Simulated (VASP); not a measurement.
# Rb in VASP: single point with PBE

Aim: the single point of Rb with PBE.

Everything below comes from runs of VASP 6.6.1. Logs are shortened: lines on timing, memory, paths and dates and some standing lists are left out, and cuts for length are marked.

## (1) The cell of the first run

The cell holds a sublattice, 1 atom: a = 8.628 Å, b = 8.628 Å, c = 8.628 Å, α = 60.00°, β = 60.00°, γ = 60.00°.

## (2) Single point, PBE

File INCAR:

```
SYSTEM = Rb
  PREC = Accurate
  ENCUT = 400
  EDIFF = 1E-6
  ISMEAR = 0
  SIGMA = 0.1
  LREAL = .FALSE.
  LASPH = .TRUE.
  NELM = 120
  ALGO = Normal
  ISIF = 2
  LWAVE = .FALSE.
  LCHARG = .FALSE.
  GGA = PE
  NBANDS = 10
  GGA_COMPAT = .FALSE.
```

File KPOINTS:

```
regular mesh
0
G
  4 4 4
  0 0 0
```

File POSCAR:

```
Rb
1.0
    0.0000000000      6.1009580000      6.1009580000
    6.1009580000      0.0000000000      6.1009580000
    6.1009580000      6.1009580000      0.0000000000
Rb
1
Direct
    0.5000000000      0.5000000000      0.5000000000
```

Potentials or basis: VASP PAW PBE potentials, release 64 (Rb_sv).

Command:

```bash
cat potpaw_PBE.64/Rb_sv/POTCAR > POTCAR
mpirun -np 1 vasp_std > vasp.out
```

OUTCAR:

```text
SYSTEM = Rb
   PREC = Accurate
   ENCUT = 400
   EDIFF = 1E-6
   ISMEAR = 0
   LREAL = .FALSE.
   LASPH = .TRUE.
   NELM = 120
   ISIF = 2
   GGA = PE

 ion  position               nearest neighbor table
   1  0.500  0.500  0.500-

  LATTYP: Found a face centered cubic cell.
 ALAT       =    12.2019160000

  Lattice vectors:

 A1 = (   0.0000000000,   6.1009580000,   6.1009580000)
 A2 = (   6.1009580000,   0.0000000000,   6.1009580000)
 A3 = (   6.1009580000,   6.1009580000,   0.0000000000)

Analysis of symmetry for initial positions (statically):
=====================================================================
 Subroutine PRICEL returns:
 Original cell was already a primitive cell.

 Routine SETGRP: Setting up the symmetry group for a
 face centered cubic supercell.

 Subroutine GETGRP returns: Found 48 space group operations
 (whereof 48 operations were pure point group operations)
 out of a pool of 48 trial point group operations.

The static configuration has the point symmetry O_h .

Analysis of symmetry for dynamics (positions and initial velocities):
=====================================================================
 Subroutine PRICEL returns:
 Original cell was already a primitive cell.

 Routine SETGRP: Setting up the symmetry group for a
 face centered cubic supercell.

 Subroutine GETGRP returns: Found 48 space group operations
 (whereof 48 operations were pure point group operations)
 out of a pool of 48 trial point group operations.

The dynamic configuration has the point symmetry O_h .

 Subroutine INISYM returns: Found 48 space group operations
 (whereof 48 operations are pure point group operations),
 and found     1 'primitive' translations

----------------------------------------------------------------------------------------

                                     Primitive cell

  volume of cell :     454.1759

  direct lattice vectors                    reciprocal lattice vectors
     0.000000000  6.100958000  6.100958000    -0.081954342  0.081954342  0.081954342
     6.100958000  0.000000000  6.100958000     0.081954342 -0.081954342  0.081954342
     6.100958000  6.100958000  0.000000000     0.081954342  0.081954342 -0.081954342

  length of vectors
     8.628057547  8.628057547  8.628057547     0.141949085  0.141949085  0.141949085

  position of ions in fractional coordinates (direct lattice)
     0.500000000  0.500000000  0.500000000

  ion indices of the primitive-cell ions
   primitive index   ion index
                 1           1

----------------------------------------------------------------------------------------

 KPOINTS: regular mesh

Automatic generation of k-mesh.
 Grid dimensions read from file:
 generate k-points for:    4    4    4

 Generating k-lattice:

  Cartesian coordinates                     Fractional coordinates (reciprocal lattice)
    -0.020488586  0.020488586  0.020488586     0.250000000  0.000000000  0.000000000
     0.020488586 -0.020488586  0.020488586     0.000000000  0.250000000  0.000000000
     0.020488586  0.020488586 -0.020488586     0.000000000  0.000000000  0.250000000

  Length of vectors
     0.035487271  0.035487271  0.035487271

  Shift w.r.t. Gamma in fractional coordinates (k-lattice)
     0.000000000  0.000000000  0.000000000

 Subroutine IBZKPT returns following result:
 ===========================================

 Found      8 irreducible k-points:

 Following reciprocal coordinates:
            Coordinates               Weight
  0.000000  0.000000  0.000000      1.000000
  0.250000  0.000000  0.000000      8.000000
  0.500000  0.000000  0.000000      4.000000
  0.250000  0.250000  0.000000      6.000000
  0.500000  0.250000  0.000000     24.000000
 -0.250000  0.250000  0.000000     12.000000
  0.500000  0.500000  0.000000      3.000000
 -0.250000  0.500000  0.250000      6.000000
   k-points           NKPTS =      8   k-points in BZ     NKDIM =      8   number of bands    NBANDS=     10
   number of dos      NEDOS =    301   number of ions     NIONS =      1
   total plane-waves  NPLWV = 175616
   dimension x,y,z NGX =    56 NGY =   56 NGZ =   56
   dimension x,y,z NGXF=   112 NGYF=  112 NGZF=  112
   ions per type =               1
   NGX,Y,Z   is equivalent  to a cutoff of  10.79, 10.79, 10.79 a.u.
   NGXF,Y,Z  is equivalent  to a cutoff of  21.58, 21.58, 21.58 a.u.
 SYSTEM =  Rb
   PREC   = accura    normal or accurate (medium, high low for compatibility)
   ISTART =      0    job   : 0-new  1-cont  2-samecut
   ICHARG =      2    charge: 1-file 2-atom 10-const
   ISPIN  =      1    spin polarized calculation?
   LNONCOLLINEAR =      F non collinear calculations
   LSORBIT =      F    spin-orbit coupling
   LASPH  =      T    aspherical Exc in radial PAW
   ENCUT  =  400.0 eV  29.40 Ry    5.42 a.u.  14.07 14.07 14.07*2*pi/ulx,y,z
   NELM   =    120;   NELMIN=  2; NELMDL= -5     # of ELM steps
   EDIFF  = 0.1E-05   stopping-criterion for ELM
   LREAL  =      F    real-space projection
   EDIFFG = 0.1E-04   stopping-criterion for IOM
   NSW    =      0    number of steps for IOM
   IBRION =     -1    ionic relax: 0-MD 1-quasi-New 2-CG
   NFREE  =      0    steps in history (QN), initial steepest desc. (CG)
   ISIF   =      2    stress and relaxation
   ISYM   =      2    0-nonsym 1-usesym 2-fastsym
   POTIM  = 0.5000    time-step for ionic-motion
   TEBEG  =    0.0;   TEEND  =   0.0 temperature during run
   PSTRESS=    0.0 pullay stress
   NELECT =       9.0000    total number of electrons
   NUPDOWN=      -1.0000    fix difference up-down
   EMIN   =  10.00;   EMAX   =-10.00  energy-range for DOS
   EFERMI =   0.00;   METHOD = LEGACY
   ISMEAR =     0;   SIGMA  =   0.10  broadening in eV -4-tet -1-fermi 0-gaus
   EFERMI_NEDOS =   21; number of points for ismear=-14 and -15
   IALGO  =     38    algorithm
   IMIX   =      4    mixing-type and parameters
     AMIX     =   0.40;   BMIX     =  1.00
     AMIX_MAG =   1.60;   BMIX_MAG =  1.00
  volume/ion in A,a.u.               =     454.18      3064.93
  Fermi-wavevector in a.u.,A,eV,Ry     =   0.443011  0.837169  2.670260  0.196259
  Thomas-Fermi vector in A             =   1.419257
   LORBIT       =      0    0 simple, 1 ext, 2 COOP (PROOUT), +10 PAW based schemes
   GGA     = PE    functional components
   LHFCALC =     F    Hartree Fock is set to
   AEXX    =    0.0000 exact exchange contribution
   IVDW    =     0    specifies the selected vdW correction
   LEPSILON=     F    determine dielectric tensor
   LRPA    =     F    only Hartree local field effects (RPA)
 non-spin polarized calculation
 Gauss-broadening in eV      SIGMA  =   0.10
  energy-cutoff  :      400.00
  volume of cell :      454.18
 maximum number of plane-waves:      8291
   NGX = 29   NGY = 29   NGZ = 29

 number of electron       9.0000000 magnetization

 Free energy of the ion-electron system (eV)
  ---------------------------------------------------
  ext. energy  EPLUGINS =         0.00000000
  ---------------------------------------------------
  free energy    TOTEN  =        -0.20184440 eV

  energy without entropy =       -0.17570496  energy(sigma->0) =       -0.18877468

 E-fermi :  -1.6660     XC(G=0):  -2.6299

 val. band max:       -1.6791751838   @ k =   0.5000   0.0000   0.0000
 cond. band min:      -1.6086402838   @ k =   0.5000   0.2500   0.0000
 fundamental gap:      0.0705349000
 Fermi energy:        -1.6659823795

 k-point     1 :       0.0000    0.0000    0.0000
  band No.  band energies     occupation
      1     -31.4789      2.00000
      2     -15.5433      2.00000
      3     -15.5433      2.00000
      4     -15.5433      2.00000
      5      -2.1498      2.00000
      6       0.6450      0.00000
      7       0.6450      0.00000
      8       0.6450      0.00000
      9       0.8476      0.00000
     10       0.8476      0.00000

 k-point     2 :       0.2500    0.0000    0.0000
  band No.  band energies     occupation
      1     -31.4789      2.00000
      2     -15.5433      2.00000
      3     -15.5433      2.00000
      4     -15.5433      2.00000
      5      -1.9792      1.99999
      6      -0.2742      0.00000
      7       0.5426      0.00000
      8       0.5426      0.00000
      9       0.5778      0.00000
     10       0.8320      0.00000

 k-point     3 :       0.5000    0.0000    0.0000
  band No.  band energies     occupation
      1     -31.4789      2.00000
      2     -15.5433      2.00000
      3     -15.5433      2.00000
      4     -15.5433      2.00000
      5      -1.6792      1.14801
      6      -0.9206      0.00000
      7       0.4567      0.00000
      8       0.5886      0.00000
      9       0.5888      0.00000
     10       0.5918      0.00000

 k-point     4 :       0.2500    0.2500    0.0000
  band No.  band energies     occupation
      1     -31.4789      2.00000
      2     -15.5433      2.00000
      3     -15.5433      2.00000
      4     -15.5433      2.00000
      5      -1.9204      1.99968
      6      -0.0489      0.00000
      7       0.2490      0.00000
      8       0.2490      0.00000
      9       0.2752      0.00000
     10       0.4664      0.00000

 k-point     5 :       0.5000    0.2500    0.0000
  band No.  band energies     occupation
      1     -31.4789      2.00000
      2     -15.5433      2.00000
      3     -15.5433      2.00000
      4     -15.5433      2.00000
      5      -1.6086      0.41740
      6      -0.6993      0.00000
      7      -0.2627      0.00000
      8       0.2071      0.00000
      9       0.2531      0.00000
     10       0.9504      0.00000

 k-point     6 :      -0.2500    0.2500    0.0000
  band No.  band energies     occupation
      1     -31.4789      2.00000
      2     -15.5433      2.00000
      3     -15.5433      2.00000
      4     -15.5433      2.00000
      5      -1.7271      1.61225
      6      -0.5191      0.00000
      7      -0.3469      0.00000
      8       0.4231      0.00000
      9       0.4818      0.00000
     10       0.9853      0.00000

 k-point     7 :       0.5000    0.5000    0.0000
  band No.  band energies     occupation
      1     -31.4789      2.00000
      2     -15.5433      2.00000
      3     -15.5433      2.00000
      4     -15.5433      2.00000
      5      -1.4836      0.00991
      6      -0.7772      0.00000
      7       0.0668      0.00000
      8       0.0717      0.00000
      9       0.0717      0.00000
     10       0.0826      0.00000

 k-point     8 :      -0.2500    0.5000    0.2500
  band No.  band energies     occupation
      1     -31.4789      2.00000
      2     -15.5433      2.00000
      3     -15.5433      2.00000
      4     -15.5433      2.00000
      5      -1.4531      0.00261
      6      -0.5602      0.00000
      7      -0.5602      0.00000
      8      -0.3881      0.00000
      9       0.9570      0.00000
     10       0.9634      0.00000

------------------------ aborting loop because EDIFF is reached ----------------------------------------

  FORCE on cell =-STRESS in cart. coord.  units (eV):
  Direction    XX          YY          ZZ          XY          YZ          ZX
  --------------------------------------------------------------------------------------
  -------------------------------------------------------------------------------------
  Total       -0.3369068     -0.3369068     -0.3369068      0.0000000      0.0000000     -0.0000000
  in kB       -1.1884920     -1.1884920     -1.1884920      0.0000000      0.0000000     -0.0000000
  external PRESSURE =      -1.1884920 kB  Pullay stress =       0.0000000 kB

 VOLUME and BASIS-vectors are now :
 -----------------------------------------------------------------------------
  energy-cutoff  :      400.00
  volume of cell :      454.18
      direct lattice vectors                 reciprocal lattice vectors
     0.000000000  6.100958000  6.100958000    -0.081954342  0.081954342  0.081954342
     6.100958000  0.000000000  6.100958000     0.081954342 -0.081954342  0.081954342
     6.100958000  6.100958000  0.000000000     0.081954342  0.081954342 -0.081954342

 POSITION                                       TOTAL-FORCE (eV/Angst)
 -----------------------------------------------------------------------------------
      6.10096      6.10096      6.10096        -0.000000      0.000000      0.000000
 -----------------------------------------------------------------------------------
    total drift:                                0.000000      0.000000      0.000000

  FREE ENERGIE OF THE ION-ELECTRON SYSTEM (eV)
  ---------------------------------------------------
  free  energy   TOTEN  =        -0.2018444020 eV

  energy  without entropy=       -0.1757049552  energy(sigma->0) =       -0.18877468
```

Wall time 26 s (1 thread of Intel Xeon Platinum 8559C (Emerald Rapids), shared host); peak memory 0.37 GiB.

What came out:

| Item | Value |
| --- | --- |
| Free energy | -0.2018 eV |
| Pressure | -0.1 GPa |
| Band gap on the k mesh | zero (an odd number of electrons rules out a gap without spin polarisation) |

Levels at points of the mesh, in eV from the Fermi level:
```tsv
k point	band 3	band 4	band 5	band 6	band 7	band 8
(0.00, 0.00, 0.00)	-13.88	-13.88	-0.48	2.31	2.31	2.31
(0.50, 0.00, 0.00)	-13.88	-13.88	-0.01	0.75	2.12	2.25
(0.50, 0.50, 0.00)	-13.88	-13.88	0.18	0.89	1.73	1.74
```

The gap in the log of VASP goes by the Fermi energy; the results here count the filled bands.